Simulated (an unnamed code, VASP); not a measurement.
**One calculation of Y2SiClF, two programs**

```
CELL_PARAMETERS angstrom
3.74178 0.00000 0.00000
-1.87089 3.24047 0.00000
0.00000 0.00000 11.24900
ATOMIC_POSITIONS crystal
Y 0.00000 0.00000 0.00822
Y 0.33333 0.66667 0.45272
Si 0.00000 0.00000 0.27381
Cl 0.66667 0.33333 0.59967
F 0.00000 0.00000 0.83208
```

Alike in both runs: functional PBE; k mesh 12 × 12 × 4; occupations gaussian, width 0.1 eV; no spin polarisation.

The unnamed code relaxed the structure, and its values are those at the end. VASP's run is a single point on that final structure, the one shown.

|  | VASP | unnamed code |
| --- | --- | --- |
| version | VASP 6.6.1 | unnamed code |
| potentials or method | VASP PAW PBE potentials, release 64 (Y_sv, Si, Cl, F) | scalar-relativistic, plane waves, PAW |
| plane-wave cutoff (eV) | 520 | 420 |
| valence electrons in the cell | 40 | 40 |

The unnamed code gave:

```
gap on the k mesh at the Fermi level (eV) : none
pressure (GPa)                            : 0.0
rms of the force components (eV/Å)        : 0.003
```

Task: Which values does VASP return?

Result: gap on the k mesh at the Fermi level (eV): none; pressure (GPa): 0.0; rms of the force components (eV/Å): 0.025.

A gap of «none» marks a metal or a gap that the smearing closes.

Cost of the runs:

- unnamed code: 193 s of wall time on 1 thread of an Intel Xeon at 2.5 GHz (Skylake/Cascade Lake), started by `dft run input.yaml --threads 1 --pin off --max-ram 2560MiB --backend cpu --events-out ev --progress --plain --runs-dir out`.

Each run was timed once on a host shared with other jobs, which can slow it. The unnamed code's time covers its whole relaxation, of 4 steps. The unnamed code was a development build. These times show the scale of the cost.
